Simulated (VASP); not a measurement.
# W (Im-3m) in VASP: single point with PBEsol

Aim: the single point of W with PBEsol.

Program: VASP 6.6.1. These are calculated values, not measurements. Logs are shortened: lines on timing, memory, paths and dates and some standing lists are left out, and cuts for length are marked.

### Step 1. The cell of the first run

Symmetry: Im-3m, No. 229, cubic system. The conventional cell has a = 3.154 Å, b = 3.154 Å, c = 3.154 Å, α = 90.00°, β = 90.00°, γ = 90.00°. Within 3.6 Å of W (site symmetry m-3m) lie 14 W at 2.73 to 3.15 Å.

### Step 2. Single point, PBEsol

Contents of INCAR:

```
ALGO     = Normal         # electronic algorithm
EDIFF    = 1E-6           # SCF threshold, eV
ENCUT    = 500            # plane-wave cutoff, eV
GGA      = PS             # functional
GGA_COMPAT= False        
ISIF     = 2              # what is computed and relaxed
ISMEAR   = 0              # smearing method
LASPH    = True           # aspherical terms in the spheres
LCHARG   = False          # write CHGCAR
LREAL    = False          # projectors in reciprocal space
LWAVE    = False          # write WAVECAR
NBANDS   = 13             # bands
NELM     = 120            # most SCF steps
PREC     = Accurate       # precision mode
SIGMA    = 0.1            # smearing width, eV
```

Contents of KPOINTS:

```
k-points
0
Gamma
  18 18 18
```

Contents of POSCAR:

```
W
1.0
   -1.5771782827      1.5771782827      1.5771782827
    1.5771782827     -1.5771782827      1.5771782827
    1.5771782827      1.5771782827     -1.5771782827
W
1
Direct
    0.0000000000      0.0000000000      0.0000000000
```

Potentials or basis: VASP PAW PBE potentials, release 64 (W_sv).

On the command line:

```console
$ cat potpaw_PBE.64/W_sv/POTCAR > POTCAR
$ mpirun -np 1 vasp_std > vasp.out
```

OUTCAR:

```text
EDIFF = 1E-6
   ENCUT = 500
   GGA = PS
   ISIF = 2
   ISMEAR = 0
   LASPH = True
   LREAL = False
   NELM = 120
   PREC = Accurate

 ion  position               nearest neighbor table
   1  0.000  0.000  0.000-

  LATTYP: Found a body centered cubic cell.
 ALAT       =     3.1543565654

  Lattice vectors:

 A1 = (  -1.5771782827,   1.5771782827,   1.5771782827)
 A2 = (   1.5771782827,  -1.5771782827,   1.5771782827)
 A3 = (   1.5771782827,   1.5771782827,  -1.5771782827)

Analysis of symmetry for initial positions (statically):
=====================================================================
 Subroutine PRICEL returns:
 Original cell was already a primitive cell.

 Routine SETGRP: Setting up the symmetry group for a
 body centered cubic supercell.

 Subroutine GETGRP returns: Found 48 space group operations
 (whereof 48 operations were pure point group operations)
 out of a pool of 48 trial point group operations.

The static configuration has the point symmetry O_h .

Analysis of symmetry for dynamics (positions and initial velocities):
=====================================================================
 Subroutine PRICEL returns:
 Original cell was already a primitive cell.

 Routine SETGRP: Setting up the symmetry group for a
 body centered cubic supercell.

 Subroutine GETGRP returns: Found 48 space group operations
 (whereof 48 operations were pure point group operations)
 out of a pool of 48 trial point group operations.

The dynamic configuration has the point symmetry O_h .

 Subroutine INISYM returns: Found 48 space group operations
 (whereof 48 operations are pure point group operations),
 and found     1 'primitive' translations

----------------------------------------------------------------------------------------

                                     Primitive cell

  volume of cell :      15.6929

  direct lattice vectors                    reciprocal lattice vectors
    -1.577178283  1.577178283  1.577178283     0.000000000  0.317021865  0.317021865
     1.577178283 -1.577178283  1.577178283     0.317021865  0.000000000  0.317021865
     1.577178283  1.577178283 -1.577178283     0.317021865  0.317021865  0.000000000

  length of vectors
     2.731752918  2.731752918  2.731752918     0.448336620  0.448336620  0.448336620

  position of ions in fractional coordinates (direct lattice)
     0.000000000  0.000000000  0.000000000

  ion indices of the primitive-cell ions
   primitive index   ion index
                 1           1

----------------------------------------------------------------------------------------

 KPOINTS: k-points

Automatic generation of k-mesh.
 Grid dimensions read from file:
 generate k-points for:   18   18   18

 Generating k-lattice:

  Cartesian coordinates                     Fractional coordinates (reciprocal lattice)
     0.000000000  0.017612326  0.017612326     0.055555556  0.000000000  0.000000000
     0.017612326  0.000000000  0.017612326     0.000000000  0.055555556  0.000000000
     0.017612326  0.017612326  0.000000000     0.000000000  0.000000000  0.055555556

  Length of vectors
     0.024907590  0.024907590  0.024907590

  Shift w.r.t. Gamma in fractional coordinates (k-lattice)
     0.000000000  0.000000000  0.000000000

 Subroutine IBZKPT returns following result:
 ===========================================

 Found    195 irreducible k-points:

 Following reciprocal coordinates:
            Coordinates               Weight
  0.000000  0.000000  0.000000      1.000000
  0.055556  0.000000  0.000000     12.000000
  0.111111  0.000000  0.000000     12.000000
  0.166667  0.000000  0.000000     12.000000
  0.222222  0.000000  0.000000     12.000000
  0.277778  0.000000  0.000000     12.000000
[... 16 lines left out ...]
  0.333333  0.111111  0.000000     48.000000
  0.388889  0.111111  0.000000     48.000000
 [... further k-points ...]
   k-points           NKPTS =    195   k-points in BZ     NKDIM =    195   number of bands    NBANDS=     13
   number of dos      NEDOS =    301   number of ions     NIONS =      1
   total plane-waves  NPLWV =   8000
   dimension x,y,z NGX =    20 NGY =   20 NGZ =   20
   dimension x,y,z NGXF=    40 NGYF=   40 NGZF=   40
   ions per type =               1
   NGX,Y,Z   is equivalent  to a cutoff of  12.17, 12.17, 12.17 a.u.
   NGXF,Y,Z  is equivalent  to a cutoff of  24.34, 24.34, 24.34 a.u.
 SYSTEM =  unknown system
   PREC   = accura    normal or accurate (medium, high low for compatibility)
   ISTART =      0    job   : 0-new  1-cont  2-samecut
   ICHARG =      2    charge: 1-file 2-atom 10-const
   ISPIN  =      1    spin polarized calculation?
   LNONCOLLINEAR =      F non collinear calculations
   LSORBIT =      F    spin-orbit coupling
   LASPH  =      T    aspherical Exc in radial PAW
   ENCUT  =  500.0 eV  36.75 Ry    6.06 a.u.   4.98  4.98  4.98*2*pi/ulx,y,z
   NELM   =    120;   NELMIN=  2; NELMDL= -5     # of ELM steps
   EDIFF  = 0.1E-05   stopping-criterion for ELM
   LREAL  =      F    real-space projection
   EDIFFG = 0.1E-04   stopping-criterion for IOM
   NSW    =      0    number of steps for IOM
   IBRION =     -1    ionic relax: 0-MD 1-quasi-New 2-CG
   NFREE  =      0    steps in history (QN), initial steepest desc. (CG)
   ISIF   =      2    stress and relaxation
   ISYM   =      2    0-nonsym 1-usesym 2-fastsym
   POTIM  = 0.5000    time-step for ionic-motion
   TEBEG  =    0.0;   TEEND  =   0.0 temperature during run
   PSTRESS=    0.0 pullay stress
   NELECT =      14.0000    total number of electrons
   NUPDOWN=      -1.0000    fix difference up-down
   EMIN   =  10.00;   EMAX   =-10.00  energy-range for DOS
   EFERMI =   0.00;   METHOD = LEGACY
   ISMEAR =     0;   SIGMA  =   0.10  broadening in eV -4-tet -1-fermi 0-gaus
   EFERMI_NEDOS =   21; number of points for ismear=-14 and -15
   IALGO  =     38    algorithm
   IMIX   =      4    mixing-type and parameters
     AMIX     =   0.40;   BMIX     =  1.00
     AMIX_MAG =   1.60;   BMIX_MAG =  1.00
  volume/ion in A,a.u.               =      15.69       105.90
  Fermi-wavevector in a.u.,A,eV,Ry     =   1.575978  2.978166 33.792866  2.483706
  Thomas-Fermi vector in A             =   2.676880
   LORBIT       =      0    0 simple, 1 ext, 2 COOP (PROOUT), +10 PAW based schemes
   GGA     = PS    functional components
   LHFCALC =     F    Hartree Fock is set to
   AEXX    =    0.0000 exact exchange contribution
   IVDW    =     0    specifies the selected vdW correction
   LEPSILON=     F    determine dielectric tensor
   LRPA    =     F    only Hartree local field effects (RPA)
 non-spin polarized calculation
 Gauss-broadening in eV      SIGMA  =   0.10
  energy-cutoff  :      500.00
  volume of cell :       15.69
 maximum number of plane-waves:       418
   NGX =  9   NGY =  9   NGZ =  9

 number of electron      14.0000005 magnetization

 Free energy of the ion-electron system (eV)
  ---------------------------------------------------
  ext. energy  EPLUGINS =         0.00000000
  ---------------------------------------------------
  free energy    TOTEN  =       -13.80148444 eV

  energy without entropy =      -13.79805098  energy(sigma->0) =      -13.79976771

 E-fermi :  11.4128     XC(G=0): -13.8180

 val. band max:       11.4043538658   @ k =  -0.1667   0.1667   0.0556
 cond. band min:      11.4136933726   @ k =  -0.2778   0.3333   0.2222
 fundamental gap:      0.0093395068
 Fermi energy:        11.4128289178

 k-point     1 :       0.0000    0.0000    0.0000
  band No.  band energies     occupation
      1     -62.7099      2.00000
      2     -26.2527      2.00000
      3     -26.2527      2.00000
      4     -26.2527      2.00000
      5       1.7117      2.00000
      6      10.1702      2.00000
      7      10.1702      2.00000
      8      10.1702      2.00000
      9      13.6814      0.00000
     10      13.6814      0.00000
     11      25.9851      0.00000
     12      25.9851      0.00000
     13      25.9851      0.00000

 k-point     2 :       0.0556    0.0000    0.0000
  band No.  band energies     occupation
      1     -62.7057      2.00000
      2     -26.2966      2.00000
      3     -26.2664      2.00000
      4     -26.2530      2.00000
      5       1.8639      2.00000
      6      10.0770      2.00000
      7      10.1497      2.00000
      8      10.3169      2.00000
      9      13.5301      0.00000
     10      13.6820      0.00000
     11      26.1168      0.00000
     12      26.2434      0.00000
     13      26.3649      0.00000

 k-point     3 :       0.1111    0.0000    0.0000
  band No.  band energies     occupation
      1     -62.6936      2.00000
      2     -26.4214      2.00000
      3     -26.3053      2.00000
      4     -26.2536      2.00000
      5       2.3031      2.00000
      6       9.8196      2.00000
      7      10.0599      2.00000
      8      10.7522      2.00000
      9      13.2077      0.00000
     10      13.6916      0.00000
     11      26.4487      0.00000
     12      26.9941      0.00000
     13      27.3365      0.00000
[... 305 lines left out ...]
 k-point    23 :       0.3333    0.1111    0.0000
  band No.  band energies     occupation
      1     -62.5805      2.00000
      2     -27.4165      2.00000
      3     -26.6782      2.00000
      4     -26.3183      2.00000
      5       5.5248      2.00000
      6       8.0989      2.00000
      7      10.1066      2.00000
      8      13.3781      0.00000
      9      14.5757      0.00000
     10      16.8917      0.00000
     11      23.5599      0.00000
     12      24.8771      0.00000
     13      29.4230      0.00000

 k-point    24 :       0.3889    0.1111    0.0000
  band No.  band energies     occupation
      1     -62.5689      2.00000
      2     -27.5080      2.00000
      3     -26.7234      2.00000
      4     -26.3199      2.00000
      5       5.5135      2.00000
      6       7.9557      2.00000
      7      10.8524      2.00000
      8      13.4623      0.00000
      9      14.8139      0.00000
     10      17.9567      0.00000
     11      22.4752      0.00000
     12      24.0562      0.00000
     13      28.3952      0.00000

 [... further k-points ...]

------------------------ aborting loop because EDIFF is reached ----------------------------------------

  FORCE on cell =-STRESS in cart. coord.  units (eV):
  Direction    XX          YY          ZZ          XY          YZ          ZX
  --------------------------------------------------------------------------------------
  -------------------------------------------------------------------------------------
  Total        0.0621908      0.0621908      0.0621908      0.0000000     -0.0000000     -0.0000000
  in kB        6.3494238      6.3494238      6.3494238      0.0000000     -0.0000000     -0.0000000
  external PRESSURE =       6.3494238 kB  Pullay stress =       0.0000000 kB

 VOLUME and BASIS-vectors are now :
 -----------------------------------------------------------------------------
  energy-cutoff  :      500.00
  volume of cell :       15.69
      direct lattice vectors                 reciprocal lattice vectors
    -1.577178283  1.577178283  1.577178283     0.000000000  0.317021865  0.317021865
     1.577178283 -1.577178283  1.577178283     0.317021865  0.000000000  0.317021865
     1.577178283  1.577178283 -1.577178283     0.317021865  0.317021865  0.000000000

 POSITION                                       TOTAL-FORCE (eV/Angst)
 -----------------------------------------------------------------------------------
      0.00000      0.00000      0.00000         0.000000     -0.000000     -0.000000
 -----------------------------------------------------------------------------------
    total drift:                                0.000000     -0.000000      0.000000

  FREE ENERGIE OF THE ION-ELECTRON SYSTEM (eV)
  ---------------------------------------------------
  free  energy   TOTEN  =       -13.8014844394 eV

  energy  without entropy=      -13.7980509804  energy(sigma->0) =      -13.79976771
```

It took 25 s on 1 thread of Intel Xeon 8481C, shared host; peak memory 0.15 GiB.

Results:

| Property | Result |
| --- | --- |
| Free energy | -13.8015 eV |
| Pressure | 0.6 GPa |
| Band gap on the k mesh | zero (bands 7 and 8 overlap by 6.50 eV) |

Levels at points of the mesh, in eV from the Fermi level:
```tsv
k point	band 4	band 5	band 6	band 7	band 8	band 9	band 10	band 11
(0.00, 0.00, 0.00)	-37.67	-9.70	-1.24	-1.24	-1.24	2.27	2.27	14.57
(0.50, 0.00, 0.00)	-37.67	-6.35	-3.61	0.74	2.17	3.16	6.27	11.24
(0.50, 0.50, 0.50)	-38.60	-5.93	-5.93	5.26	5.26	5.26	8.34	8.34
```

Caveat: the PAW data sets were made with another functional, which shifts forces and pressure a little; spin-orbit coupling is left out, which moves the levels of the heavy elements.
